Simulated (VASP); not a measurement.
# InSe in VASP: single point with PBEsol

Aim: the single point of InSe with PBEsol.

All numbers are computed with VASP 6.6.1; they aren't measurements. Logs are shortened: lines on timing, memory, paths and dates and some standing lists are left out, and cuts for length are marked.

### 1 The cell of the first run

The cell holds a sheet with vacuum, 4 atoms: a = 4.007 Å, b = 4.007 Å, c = 21.336 Å, α = 90.00°, β = 90.00°, γ = 120.00°.

### 2 Single point, PBEsol

File INCAR:

```
ALGO = Normal
DIPOL = 0.5 0.5 0.500
EDIFF = 1E-6
ENCUT = 400
GGA = PS
GGA_COMPAT = False
IDIPOL = 3
ISIF = 2
ISMEAR = 0
LASPH = True
LCHARG = False
LDIPOL = True
LREAL = False
LWAVE = False
NBANDS = 27
NELM = 120
NELMDL = -8
PREC = Accurate
SIGMA = 0.03
```

File KPOINTS:

```
k-points
0
Gamma
  12 12 1
```

File POSCAR:

```
InSe
1.0
    4.0067207279      0.0000000000      0.0000000000
   -2.0033603640      3.4699219362      0.0000000000
    0.0000000000      0.0000000000     21.3361417224
Se In
2 2
Direct
    0.6666666667      0.3333333333      0.3749506403
    0.6666666667      0.3333333333      0.6250493597
    0.3333333333      0.6666666667      0.4347240223
    0.3333333333      0.6666666667      0.5652759777
```

Potentials or basis: VASP PAW PBE potentials, release 64 (Se, In_d).

Launch:

```console
cat potpaw_PBE.64/Se/POTCAR potpaw_PBE.64/In_d/POTCAR > POTCAR
mpirun -np 1 vasp_std > vasp.out
```

OUTCAR:

```text
EDIFF = 1E-6
   ENCUT = 400
   GGA = PS
   ISIF = 2
   ISMEAR = 0
   LASPH = True
   LREAL = False
   NELM = 120
   NELMDL = -8
   PREC = Accurate

 ion  position               nearest neighbor table
   1  0.667  0.333  0.375-   3 2.64   3 2.64   3 2.64
   2  0.667  0.333  0.625-   4 2.64   4 2.64   4 2.64
   3  0.333  0.667  0.435-   1 2.64   1 2.64   1 2.64   4 2.79
   4  0.333  0.667  0.565-   2 2.64   2 2.64   2 2.64   3 2.79

  LATTYP: Found a hexagonal cell.
 ALAT       =     4.0067207279
 C/A-ratio  =     5.3250883132

  Lattice vectors:

 A1 = (   4.0067207279,   0.0000000000,   0.0000000000)
 A2 = (  -2.0033603640,   3.4699219362,   0.0000000000)
 A3 = (   0.0000000000,   0.0000000000,  21.3361417224)

Analysis of symmetry for initial positions (statically):
=====================================================================
 Subroutine PRICEL returns:
 Original cell was already a primitive cell.

 Routine SETGRP: Setting up the symmetry group for a
 hexagonal supercell.

 Subroutine GETGRP returns: Found 12 space group operations
 (whereof 12 operations were pure point group operations)
 out of a pool of 24 trial point group operations.

The static configuration has the point symmetry D_3h.

Analysis of symmetry for dynamics (positions and initial velocities):
=====================================================================
 Subroutine PRICEL returns:
 Original cell was already a primitive cell.

 Routine SETGRP: Setting up the symmetry group for a
 hexagonal supercell.

 Subroutine GETGRP returns: Found 12 space group operations
 (whereof 12 operations were pure point group operations)
 out of a pool of 24 trial point group operations.

The dynamic configuration has the point symmetry D_3h.

 Subroutine INISYM returns: Found 12 space group operations
 (whereof 12 operations are pure point group operations),
 and found     1 'primitive' translations

----------------------------------------------------------------------------------------

                                     Primitive cell

  volume of cell :     296.6366

  direct lattice vectors                    reciprocal lattice vectors
     4.006720728  0.000000000  0.000000000     0.249580659  0.144095461  0.000000000
    -2.003360364  3.469921936  0.000000000     0.000000000  0.288190921  0.000000000
     0.000000000  0.000000000 21.336141722     0.000000000  0.000000000  0.046868830

  length of vectors
     4.006720728  4.006720728 21.336141722     0.288190921  0.288190921  0.046868830

  position of ions in fractional coordinates (direct lattice)
     0.666666667  0.333333333  0.374950640
     0.666666667  0.333333333  0.625049360
     0.333333333  0.666666667  0.434724022
     0.333333333  0.666666667  0.565275978

  ion indices of the primitive-cell ions
   primitive index   ion index
                 1           1
                 2           2
                 3           3
                 4           4

----------------------------------------------------------------------------------------

 KPOINTS: k-points

Automatic generation of k-mesh.
 Grid dimensions read from file:
 generate k-points for:   12   12    1

 Generating k-lattice:

  Cartesian coordinates                     Fractional coordinates (reciprocal lattice)
     0.020798388  0.012007955  0.000000000     0.083333333  0.000000000  0.000000000
     0.000000000  0.024015910  0.000000000     0.000000000  0.083333333  0.000000000
     0.000000000  0.000000000  0.046868830     0.000000000  0.000000000  1.000000000

  Length of vectors
     0.024015910  0.024015910  0.046868830

  Shift w.r.t. Gamma in fractional coordinates (k-lattice)
     0.000000000  0.000000000  0.000000000

 Subroutine IBZKPT returns following result:
 ===========================================

 Found     19 irreducible k-points:

 Following reciprocal coordinates:
            Coordinates               Weight
  0.000000  0.000000  0.000000      1.000000
  0.083333  0.000000  0.000000      6.000000
  0.166667  0.000000  0.000000      6.000000
  0.250000  0.000000  0.000000      6.000000
  0.333333  0.000000  0.000000      6.000000
  0.416667  0.000000  0.000000      6.000000
[... 11 lines left out ...]
  0.333333  0.250000  0.000000     12.000000
  0.333333  0.333333  0.000000      2.000000
   k-points           NKPTS =     19   k-points in BZ     NKDIM =     19   number of bands    NBANDS=     27
   number of dos      NEDOS =    301   number of ions     NIONS =      4
   total plane-waves  NPLWV = 109760
   dimension x,y,z NGX =    28 NGY =   28 NGZ =  140
   dimension x,y,z NGXF=    56 NGYF=   56 NGZF=  280
   ions per type =               2   2
   NGX,Y,Z   is equivalent  to a cutoff of  11.62, 11.62, 10.91 a.u.
   NGXF,Y,Z  is equivalent  to a cutoff of  23.24, 23.24, 21.82 a.u.
 SYSTEM =  unknown system
   PREC   = accura    normal or accurate (medium, high low for compatibility)
   ISTART =      0    job   : 0-new  1-cont  2-samecut
   ICHARG =      2    charge: 1-file 2-atom 10-const
   ISPIN  =      1    spin polarized calculation?
   LNONCOLLINEAR =      F non collinear calculations
   LSORBIT =      F    spin-orbit coupling
   LASPH  =      T    aspherical Exc in radial PAW
   ENCUT  =  400.0 eV  29.40 Ry    5.42 a.u.   6.53  6.53 34.79*2*pi/ulx,y,z
   NELM   =    120;   NELMIN=  2; NELMDL= -8     # of ELM steps
   EDIFF  = 0.1E-05   stopping-criterion for ELM
   LREAL  =      F    real-space projection
   EDIFFG = 0.1E-04   stopping-criterion for IOM
   NSW    =      0    number of steps for IOM
   IBRION =     -1    ionic relax: 0-MD 1-quasi-New 2-CG
   NFREE  =      0    steps in history (QN), initial steepest desc. (CG)
   ISIF   =      2    stress and relaxation
   ISYM   =      2    0-nonsym 1-usesym 2-fastsym
   POTIM  = 0.5000    time-step for ionic-motion
   TEBEG  =    0.0;   TEEND  =   0.0 temperature during run
   PSTRESS=    0.0 pullay stress
   NELECT =      38.0000    total number of electrons
   NUPDOWN=      -1.0000    fix difference up-down
   EMIN   =  10.00;   EMAX   =-10.00  energy-range for DOS
   EFERMI =   0.00;   METHOD = LEGACY
   ISMEAR =     0;   SIGMA  =   0.03  broadening in eV -4-tet -1-fermi 0-gaus
   EFERMI_NEDOS =   21; number of points for ismear=-14 and -15
   IALGO  =     38    algorithm
   IMIX   =      4    mixing-type and parameters
     AMIX     =   0.40;   BMIX     =  1.00
     AMIX_MAG =   1.60;   BMIX_MAG =  1.00
  volume/ion in A,a.u.               =      74.16       500.45
  Fermi-wavevector in a.u.,A,eV,Ry     =   0.825267  1.559528  9.266460  0.681066
  Thomas-Fermi vector in A             =   1.937096
   LORBIT       =      0    0 simple, 1 ext, 2 COOP (PROOUT), +10 PAW based schemes
   GGA     = PS    functional components
   LHFCALC =     F    Hartree Fock is set to
   AEXX    =    0.0000 exact exchange contribution
   IVDW    =     0    specifies the selected vdW correction
   LEPSILON=     F    determine dielectric tensor
   LRPA    =     F    only Hartree local field effects (RPA)
 non-spin polarized calculation
 Gauss-broadening in eV      SIGMA  =   0.03
  energy-cutoff  :      400.00
  volume of cell :      296.64
 maximum number of plane-waves:      5469
 NGX is ok and might be reduce to    28

 dipolmoment           0.000000      0.000000      0.000000 electrons x Angstroem

 number of electron      37.9999991 magnetization

 dipolmoment           0.000000      0.000000     -0.000000 electrons x Angstroem

 Free energy of the ion-electron system (eV)
  ---------------------------------------------------
  ext. energy  EPLUGINS =         0.00000000
  ---------------------------------------------------
  free energy    TOTEN  =       -15.55649996 eV

  energy without entropy =      -15.55649996  energy(sigma->0) =      -15.55649996

 E-fermi :  -2.2237     XC(G=0):  -4.0020

 val. band max:       -2.3529081974   @ k =   0.0833   0.0833   0.0000
 cond. band min:      -0.7759524991   @ k =   0.0000   0.0000   0.0000
 fundamental gap:      1.5769556984
 Fermi energy:        -2.2237345598

 k-point     1 :       0.0000    0.0000    0.0000
  band No.  band energies     occupation
      1     -16.3355      2.00000
      2     -16.1432      2.00000
      3     -16.1432      2.00000
      4     -16.0579      2.00000
      5     -16.0579      2.00000
      6     -16.0456      2.00000
[... 19 lines left out ...]
     26       3.9412      0.00000
     27       3.9412      0.00000

 k-point     2 :       0.0833    0.0000    0.0000
  band No.  band energies     occupation
      1     -16.3358      2.00000
      2     -16.1710      2.00000
      3     -16.1419      2.00000
      4     -16.0931      2.00000
      5     -16.0527      2.00000
      6     -16.0476      2.00000
[... 19 lines left out ...]
     26       3.7018      0.00000
     27       4.1124      0.00000

 k-point     3 :       0.1667    0.0000    0.0000
  band No.  band energies     occupation
      1     -16.3426      2.00000
      2     -16.2287      2.00000
      3     -16.1707      2.00000
      4     -16.1395      2.00000
      5     -16.0531      2.00000
      6     -16.0385      2.00000
[... 19 lines left out ...]
     26       3.7396      0.00000
     27       4.4947      0.00000

 k-point     4 :       0.2500    0.0000    0.0000
  band No.  band energies     occupation
      1     -16.3755      2.00000
      2     -16.2657      2.00000
      3     -16.2521      2.00000
      4     -16.1381      2.00000
      5     -16.0605      2.00000
      6     -16.0193      2.00000
[... 19 lines left out ...]
     26       3.9633      0.00000
     27       4.7715      0.00000
[... 366 lines left out ...]
      4     -16.1552      2.00000
      5     -16.0552      2.00000
      6     -15.9997      2.00000
[... 19 lines left out ...]
     26       5.0718      0.00000
     27       5.2773      0.00000

 k-point    18 :       0.3333    0.2500    0.0000
  band No.  band energies     occupation
      1     -16.4745      2.00000
      2     -16.3794      2.00000
      3     -16.2688      2.00000
      4     -16.1601      2.00000
      5     -16.0512      2.00000
      6     -16.0004      2.00000
[... 19 lines left out ...]
     26       5.3910      0.00000
     27       5.4975      0.00000

 k-point    19 :       0.3333    0.3333    0.0000
  band No.  band energies     occupation
      1     -16.4773      2.00000
      2     -16.3838      2.00000
      3     -16.2682      2.00000
      4     -16.1637      2.00000
      5     -16.0453      2.00000
      6     -16.0059      2.00000
[... 19 lines left out ...]
     26       5.2244      0.00000
     27       5.6765      0.00000

------------------------ aborting loop because EDIFF is reached ----------------------------------------

 vacuum level on the upper side and lower side of the slab       (xc-potential included)        -0.127        -0.127

  FORCE on cell =-STRESS in cart. coord.  units (eV):
  Direction    XX          YY          ZZ          XY          YZ          ZX
  --------------------------------------------------------------------------------------
  -------------------------------------------------------------------------------------
  Total       -0.1099391     -0.1099391     -0.1276112      0.0000000      0.0000000      0.0000000
  in kB       -0.5937970     -0.5937970     -0.6892465      0.0000000      0.0000000      0.0000000
  external PRESSURE =      -0.6256135 kB  Pullay stress =       0.0000000 kB

 VOLUME and BASIS-vectors are now :
 -----------------------------------------------------------------------------
  energy-cutoff  :      400.00
  volume of cell :      296.64
      direct lattice vectors                 reciprocal lattice vectors
     4.006720728  0.000000000  0.000000000     0.249580659  0.144095461  0.000000000
    -2.003360364  3.469921936  0.000000000     0.000000000  0.288190921  0.000000000
     0.000000000  0.000000000 21.336141722     0.000000000  0.000000000  0.046868830

 POSITION                                       TOTAL-FORCE (eV/Angst)
 -----------------------------------------------------------------------------------
      2.00336      1.15664      8.00000        -0.000000      0.000000     -0.030485
      2.00336      1.15664     13.33614        -0.000000      0.000000      0.030485
     -0.00000      2.31328      9.27533         0.000000     -0.000000      0.088506
     -0.00000      2.31328     12.06081         0.000000     -0.000000     -0.088506
 -----------------------------------------------------------------------------------
    total drift:                                0.000000     -0.000000     -0.000000

  FREE ENERGIE OF THE ION-ELECTRON SYSTEM (eV)
  ---------------------------------------------------
  free  energy   TOTEN  =       -15.5564999636 eV

  energy  without entropy=      -15.5564999636  energy(sigma->0) =      -15.55649996

 vacuum level on the upper side and lower side of the slab         3.532         3.532
```

Run time: 3 min. Hardware: 1 thread of Intel Xeon (Emerald Rapids), shared host; peak memory 0.37 GiB.

What came out:

- Free energy: -15.5565 eV
- Largest force: 0.089 eV/Å
- Band gap on the k mesh: 1.58 eV (least direct gap 1.66 eV)

Forces on the atoms (eV/Å):
```
Se   0.000  0.000 -0.030
Se   0.000  0.000  0.030
In   0.000  0.000  0.089
In   0.000  0.000 -0.089
```

Caveat: the PAW data sets were made with another functional, which shifts forces and pressure a little; spin-orbit coupling is left out, which moves the levels of the heavy elements.
